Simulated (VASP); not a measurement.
# Mn (Pm-3n) in VASP: further runs

Mn is run at these levels: BLYP; tasks: single point, relaxation of cell and atoms.

All numbers are computed with VASP 6.6.1; they aren't measurements. Logs are shortened: lines on timing, memory, paths and dates and some standing lists are left out, and cuts for length are marked.

### Step 1. The cell of the first run

It takes space group Pm-3n (No. 223, cubic). The conventional cell has a = 4.475 Å, b = 4.475 Å, c = 4.475 Å, α = 90.00°, β = 90.00°, γ = 90.00°. Within 3.3 Å of Mn (site symmetry m-3) lie 12 Mn at 2.50 Å. Mn (site symmetry -4m2) has 14 Mn at 2.24 to 2.74 Å within 3.0 Å.

### Step 2. Single point, BLYP

INCAR reads:

```
PREC     = Accurate       # precision mode
ENCUT    = 520            # plane-wave cutoff, eV
EDIFF    = 1E-6           # SCF threshold, eV
ISMEAR   = -1             # smearing method
SIGMA    = 0.1            # smearing width, eV
LREAL    = False          # projectors in reciprocal space
LASPH    = True           # aspherical terms in the spheres
NELM     = 60             # most SCF steps
ALGO     = Normal         # electronic algorithm
ISIF     = 2              # what is computed and relaxed
LWAVE    = False          # write WAVECAR
LCHARG   = True           # write CHGCAR
GGA      = B5             # functional
ALDAX    = 1.0          
AGGAX    = 1.0          
AGGAC    = 1.0          
ALDAC    = 0.0          
LELF     = True           # ELF
LVHAR    = True         
NBANDS   = 62             # bands
```

KPOINTS reads:

```
Automatic mesh
0
Gamma
  6 6 6
```

POSCAR reads:

```
Mn
1.0
    4.4746638560      0.0000000000      0.0000000000
    0.0000000000      4.4746638560      0.0000000000
    0.0000000000      0.0000000000      4.4746638560
Mn
8
Direct
    0.0000000000      1.0000000000      0.0000000000
    0.5000000000      0.5000000000      0.5000000000
    0.2500000000      0.0000000000      0.5000000000
    0.7500000000      0.0000000000      0.5000000000
    0.5000000000      0.2500000000      1.0000000000
    0.5000000000      0.7500000000      1.0000000000
    1.0000000000      0.5000000000      0.2500000000
    1.0000000000      0.5000000000      0.7500000000
```

Potentials or basis: VASP PAW PBE potentials, release 64 (Mn_pv).

Command:

```sh
> cat potpaw_PBE.64/Mn_pv/POTCAR > POTCAR
> mpirun -np 1 vasp_std > vasp.out
```

OUTCAR:

```text
PREC = Accurate
   ENCUT = 520
   EDIFF = 1E-6
   ISMEAR = -1
   LREAL = False
   LASPH = True
   NELM = 60
   ISIF = 2
   GGA = B5

 ion  position               nearest neighbor table
   1  0.000  0.000  0.000-   3 2.50   4 2.50   5 2.50   6 2.50   7 2.50   8 2.50   3 2.50   4 2.50
                             7 2.50   8 2.50   5 2.50   6 2.50
   2  0.500  0.500  0.500-   3 2.50   4 2.50   5 2.50   6 2.50   7 2.50   8 2.50   5 2.50   6 2.50
                             3 2.50   4 2.50   7 2.50   8 2.50
   3  0.250  0.000  0.500-   4 2.24   4 2.24   1 2.50   1 2.50   2 2.50   2 2.50   8 2.74   5 2.74
                             5 2.74   6 2.74   6 2.74   7 2.74   8 2.74   7 2.74
   4  0.750  0.000  0.500-   3 2.24   3 2.24   1 2.50   1 2.50   2 2.50   2 2.50   8 2.74   5 2.74
                             5 2.74   6 2.74   6 2.74   7 2.74   8 2.74   7 2.74
   5  0.500  0.250  0.000-   6 2.24   6 2.24   1 2.50   2 2.50   2 2.50   1 2.50   8 2.74   4 2.74
                             3 2.74   4 2.74   3 2.74   7 2.74   7 2.74   8 2.74
   6  0.500  0.750  0.000-   5 2.24   5 2.24   1 2.50   2 2.50   2 2.50   1 2.50   8 2.74   4 2.74
                             3 2.74   4 2.74   3 2.74   7 2.74   7 2.74   8 2.74
   7  0.000  0.500  0.250-   8 2.24   8 2.24   1 2.50   2 2.50   1 2.50   2 2.50   3 2.74   4 2.74
                             5 2.74   3 2.74   4 2.74   6 2.74   5 2.74   6 2.74
   8  0.000  0.500  0.750-   7 2.24   7 2.24   1 2.50   2 2.50   1 2.50   2 2.50   3 2.74   4 2.74
                             5 2.74   3 2.74   4 2.74   6 2.74   5 2.74   6 2.74

  LATTYP: Found a simple cubic cell.
 ALAT       =     4.4746638560

  Lattice vectors:

 A1 = (   4.4746638560,   0.0000000000,   0.0000000000)
 A2 = (   0.0000000000,   4.4746638560,   0.0000000000)
 A3 = (   0.0000000000,   0.0000000000,   4.4746638560)

Analysis of symmetry for initial positions (statically):
=====================================================================
 Subroutine PRICEL returns:
 Original cell was already a primitive cell.

 Routine SETGRP: Setting up the symmetry group for a
 simple cubic supercell.

 Subroutine GETGRP returns: Found 48 space group operations
 (whereof 24 operations were pure point group operations)
 out of a pool of 48 trial point group operations.

The static configuration has the point symmetry T_h .
 The point group associated with its full space group is O_h .

Analysis of symmetry for dynamics (positions and initial velocities):
=====================================================================
 Subroutine PRICEL returns:
 Original cell was already a primitive cell.

 Routine SETGRP: Setting up the symmetry group for a
 simple cubic supercell.

 Subroutine GETGRP returns: Found 48 space group operations
 (whereof 24 operations were pure point group operations)
 out of a pool of 48 trial point group operations.

The dynamic configuration has the point symmetry T_h .
 The point group associated with its full space group is O_h .

 Subroutine INISYM returns: Found 48 space group operations
 (whereof 24 operations are pure point group operations),
 and found     1 'primitive' translations

----------------------------------------------------------------------------------------

                                     Primitive cell

  volume of cell :      89.5945

  direct lattice vectors                    reciprocal lattice vectors
     4.474663856  0.000000000  0.000000000     0.223480474  0.000000000  0.000000000
     0.000000000  4.474663856  0.000000000     0.000000000  0.223480474  0.000000000
     0.000000000  0.000000000  4.474663856     0.000000000  0.000000000  0.223480474

  length of vectors
     4.474663856  4.474663856  4.474663856     0.223480474  0.223480474  0.223480474

  position of ions in fractional coordinates (direct lattice)
     0.000000000  0.000000000  0.000000000
     0.500000000  0.500000000  0.500000000
     0.250000000  0.000000000  0.500000000
     0.750000000  0.000000000  0.500000000
     0.500000000  0.250000000  0.000000000
     0.500000000  0.750000000  0.000000000
     0.000000000  0.500000000  0.250000000
     0.000000000  0.500000000  0.750000000

  ion indices of the primitive-cell ions
   primitive index   ion index
                 1           1
                 2           2
                 3           3
                 4           4
                 5           5
                 6           6
                 7           7
                 8           8

----------------------------------------------------------------------------------------

 KPOINTS: Automatic mesh

Automatic generation of k-mesh.
 Grid dimensions read from file:
 generate k-points for:    6    6    6

 Generating k-lattice:

  Cartesian coordinates                     Fractional coordinates (reciprocal lattice)
     0.037246746  0.000000000  0.000000000     0.166666667  0.000000000  0.000000000
     0.000000000  0.037246746  0.000000000     0.000000000  0.166666667  0.000000000
     0.000000000  0.000000000  0.037246746     0.000000000  0.000000000  0.166666667

  Length of vectors
     0.037246746  0.037246746  0.037246746

  Shift w.r.t. Gamma in fractional coordinates (k-lattice)
     0.000000000  0.000000000  0.000000000

 Subroutine IBZKPT returns following result:
 ===========================================

 Found     20 irreducible k-points:

 Following reciprocal coordinates:
            Coordinates               Weight
  0.000000  0.000000  0.000000      1.000000
  0.166667  0.000000  0.000000      6.000000
  0.333333  0.000000  0.000000      6.000000
  0.500000  0.000000  0.000000      3.000000
  0.166667  0.166667  0.000000     12.000000
  0.333333  0.166667  0.000000     24.000000
[... 12 lines left out ...]
  0.500000  0.500000  0.333333      6.000000
  0.500000  0.500000  0.500000      1.000000
   k-points           NKPTS =     20   k-points in BZ     NKDIM =     20   number of bands    NBANDS=     62
   number of dos      NEDOS =    301   number of ions     NIONS =      8
   total plane-waves  NPLWV =  46656
   dimension x,y,z NGX =    36 NGY =   36 NGZ =   36
   dimension x,y,z NGXF=    72 NGYF=   72 NGZF=   72
   ions per type =               8
   NGX,Y,Z   is equivalent  to a cutoff of  13.37, 13.37, 13.37 a.u.
   NGXF,Y,Z  is equivalent  to a cutoff of  26.75, 26.75, 26.75 a.u.
 SYSTEM =  unknown system
   PREC   = accura    normal or accurate (medium, high low for compatibility)
   ISTART =      0    job   : 0-new  1-cont  2-samecut
   ICHARG =      2    charge: 1-file 2-atom 10-const
   ISPIN  =      1    spin polarized calculation?
   LNONCOLLINEAR =      F non collinear calculations
   LSORBIT =      F    spin-orbit coupling
   LASPH  =      T    aspherical Exc in radial PAW
   ENCUT  =  520.0 eV  38.22 Ry    6.18 a.u.   8.32  8.32  8.32*2*pi/ulx,y,z
   NELM   =     60;   NELMIN=  2; NELMDL= -5     # of ELM steps
   EDIFF  = 0.1E-05   stopping-criterion for ELM
   LREAL  =      F    real-space projection
[... 7 lines left out ...]
   TEBEG  =    0.0;   TEEND  =   0.0 temperature during run
   PSTRESS=    0.0 pullay stress
   NELECT =     104.0000    total number of electrons
   NUPDOWN=      -1.0000    fix difference up-down
   EMIN   =  10.00;   EMAX   =-10.00  energy-range for DOS
   EFERMI =   0.00;   METHOD = LEGACY
   ISMEAR =    -1;   SIGMA  =   0.10  broadening in eV -4-tet -1-fermi 0-gaus
   EFERMI_NEDOS =   21; number of points for ismear=-14 and -15
   IALGO  =     38    algorithm
   IMIX   =      4    mixing-type and parameters
     AMIX     =   0.40;   BMIX     =  1.00
     AMIX_MAG =   1.60;   BMIX_MAG =  1.00
  volume/ion in A,a.u.               =      11.20        75.58
  Fermi-wavevector in a.u.,A,eV,Ry     =   1.720517  3.251305 40.275657  2.960177
  Thomas-Fermi vector in A             =   2.796941
   LORBIT       =      0    0 simple, 1 ext, 2 COOP (PROOUT), +10 PAW based schemes
   GGA     = B5    functional components
   LHFCALC =     F    Hartree Fock is set to
   AEXX    =    0.0000 exact exchange contribution
   IVDW    =     0    specifies the selected vdW correction
   LEPSILON=     F    determine dielectric tensor
   LRPA    =     F    only Hartree local field effects (RPA)
 non-spin polarized calculation
  energy-cutoff  :      520.00
  volume of cell :       89.59
 maximum number of plane-waves:      2469
 NGX is ok and might be reduce to    36
   NGX = 17   NGY = 17   NGZ = 17

 number of electron     104.0000021 magnetization

 Free energy of the ion-electron system (eV)
  ---------------------------------------------------
  ext. energy  EPLUGINS =         0.00000000
  ---------------------------------------------------
  free energy    TOTEN  =       -62.46095194 eV

  energy without entropy =      -62.00173220  energy(sigma->0) =      -62.23134207

 E-fermi :  10.5719     XC(G=0): -13.1850

 val. band max:       10.5554947234   @ k =   0.1667   0.1667   0.0000
 cond. band min:      10.5757361804   @ k =   0.1667   0.1667   0.1667
 fundamental gap:      0.0202414570
 Fermi energy:        10.5719346271

 k-point     1 :       0.0000    0.0000    0.0000
  band No.  band energies     occupation
      1     -38.0173      2.00000
      2     -38.0173      2.00000
      3     -37.9370      2.00000
      4     -37.7091      2.00000
      5     -37.7091      2.00000
      6     -37.7091      2.00000
[... 54 lines left out ...]
     61      11.7381      0.00002
     62      11.7381      0.00002

 k-point     2 :       0.1667    0.0000    0.0000
  band No.  band energies     occupation
      1     -38.0207      2.00000
      2     -37.9921      2.00000
      3     -37.9073      2.00000
      4     -37.7044      2.00000
      5     -37.7044      2.00000
      6     -37.6765      2.00000
[... 1159 lines left out ...]
     61      11.6406      0.00005
     62      11.6407      0.00005

 k-point    20 :       0.5000    0.5000    0.5000
  band No.  band energies     occupation
      1     -37.6162      2.00000
      2     -37.6162      2.00000
      3     -37.6162      2.00000
      4     -37.6162      2.00000
      5     -37.6162      2.00000
      6     -37.6162      2.00000
[... 54 lines left out ...]
     61      11.6647      0.00004
     62      11.6647      0.00004

------------------------ aborting loop because EDIFF is reached ----------------------------------------

  FORCE on cell =-STRESS in cart. coord.  units (eV):
  Direction    XX          YY          ZZ          XY          YZ          ZX
  --------------------------------------------------------------------------------------
  -------------------------------------------------------------------------------------
  Total        0.1239453      0.1239453      0.1239453     -0.0000000     -0.0000000     -0.0000000
  in kB        2.2164574      2.2164574      2.2164574     -0.0000000     -0.0000000     -0.0000000
  external PRESSURE =       2.2164574 kB  Pullay stress =       0.0000000 kB

 VOLUME and BASIS-vectors are now :
 -----------------------------------------------------------------------------
  energy-cutoff  :      520.00
  volume of cell :       89.59
      direct lattice vectors                 reciprocal lattice vectors
     4.474663856  0.000000000  0.000000000     0.223480474  0.000000000  0.000000000
     0.000000000  4.474663856  0.000000000     0.000000000  0.223480474  0.000000000
     0.000000000  0.000000000  4.474663856     0.000000000  0.000000000  0.223480474

 POSITION                                       TOTAL-FORCE (eV/Angst)
 -----------------------------------------------------------------------------------
      0.00000      0.00000      0.00000        -0.000000     -0.000000     -0.000000
      2.23733      2.23733      2.23733        -0.000000     -0.000000     -0.000000
      1.11867      0.00000      2.23733         0.000000     -0.000000      0.000000
      3.35600      0.00000      2.23733        -0.000000      0.000000     -0.000000
      2.23733      1.11867      0.00000        -0.000000      0.000000     -0.000000
      2.23733      3.35600      0.00000        -0.000000     -0.000000      0.000000
      0.00000      2.23733      1.11867         0.000000      0.000000      0.000000
      0.00000      2.23733      3.35600         0.000000      0.000000     -0.000000
 -----------------------------------------------------------------------------------
    total drift:                                0.000000      0.000000     -0.000000

  FREE ENERGIE OF THE ION-ELECTRON SYSTEM (eV)
  ---------------------------------------------------
  free  energy   TOTEN  =       -62.4609519431 eV

  energy  without entropy=      -62.0017321981  energy(sigma->0) =      -62.23134207
```

Run time: 2.4 min. Hardware: 1 thread of Intel Xeon Platinum 8488C (Sapphire Rapids), shared host; peak memory 0.24 GiB.

Results:

| Quantity | Value |
| --- | --- |
| Free energy | -62.4610 eV |
| Pressure | 0.2 GPa |
| Band gap on the k mesh | zero (bands 52 and 53 overlap by 0.27 eV) |

Caveat: the PAW data sets were made with another functional, which shifts forces and pressure a little; the run has no spin polarisation.

(Continued in part 2 of 2.)

The gap in the log of VASP goes by the Fermi energy; the results here count the filled bands.